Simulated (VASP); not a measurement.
# PrScO: single point with PBE

Crystal: PrScO.

```xyz
3
Lattice="3.1617 0.0000 0.0000 0.0000 3.1617 0.0000 0.0000 0.0000 5.5350" Properties=species:S:1:pos:R:3 pbc="T T T"
Pr    0.0000    0.0000    2.7675
Sc    1.5809    1.5809    0.0000
O     0.0000    0.0000    0.0000
```

The cell was generated, and may not be a known phase.

```yaml
Program: VASP 6.6.1
Task: single point
Functional: PBE
Potentials_or_basis: VASP PAW PBE potentials, release 64 (Pr_3, Sc_sv, O), 4f in core
Cutoff: 600 eV
k_mesh: 6 × 6 × 4
Occupations: gaussian, width 0.1 eV
Spin: no spin polarisation
Dipole_correction: no
Further_INCAR_settings: ALGO = Normal; EDIFF = 1e-06; NBANDS = 21
```

```yaml
Pressure: -0.5 GPa
Band_gap_on_the_k_mesh: zero (bands 14 and 15 overlap by 1.76 eV)
```

Stress tensor (GPa, compression positive):
```
-0.20  0.00  0.00
 0.00 -0.20  0.00
 0.00  0.00 -1.00
```

Levels at points of the mesh, in eV from the Fermi level:
| k point | band 10 | band 11 | band 12 | band 13 | band 14 | band 15 | band 16 | band 17 | band 18 | band 19 |
| --- | --- | --- | --- | --- | --- | --- | --- | --- | --- | --- |
| (0.00, 0.00, 0.00) | -4.80 | -4.26 | -4.26 | -3.04 | -1.35 | 0.06 | 0.76 | 1.81 | 1.81 | 2.61 |
| (0.50, 0.00, 0.00) | -6.80 | -5.61 | -4.96 | -1.37 | -0.20 | 0.46 | 1.90 | 2.53 | 2.73 | 2.76 |
| (0.50, 0.50, 0.00) | -5.29 | -5.29 | -4.24 | -2.79 | -1.40 | -1.40 | 3.03 | 3.16 | 3.69 | 3.69 |
| (0.00, 0.00, 0.50) | -5.87 | -4.30 | -4.30 | -2.08 | -0.87 | -0.57 | 0.06 | 2.27 | 2.27 | 2.62 |
| (0.50, 0.00, 0.50) | -6.98 | -5.85 | -5.65 | -1.60 | -0.35 | 2.09 | 2.33 | 2.46 | 2.75 | 4.11 |
| (0.50, 0.50, 0.50) | -5.44 | -5.44 | -4.97 | -2.38 | 0.36 | 0.36 | 0.85 | 0.85 | 1.43 | 3.30 |

It took 63 s on 1 thread of Intel(R) Xeon(R) Platinum 8488C (Sapphire Rapids), with other jobs on the host, peak memory 0.21 GiB.

Caveat: spin-orbit coupling is left out, which moves the levels of the heavy elements; the 4f electrons are frozen in the core, so they carry no moment and show no levels; the run has no spin polarisation. Spin polarisation is off, so any magnetic state and its effect on volume and gap are missing.
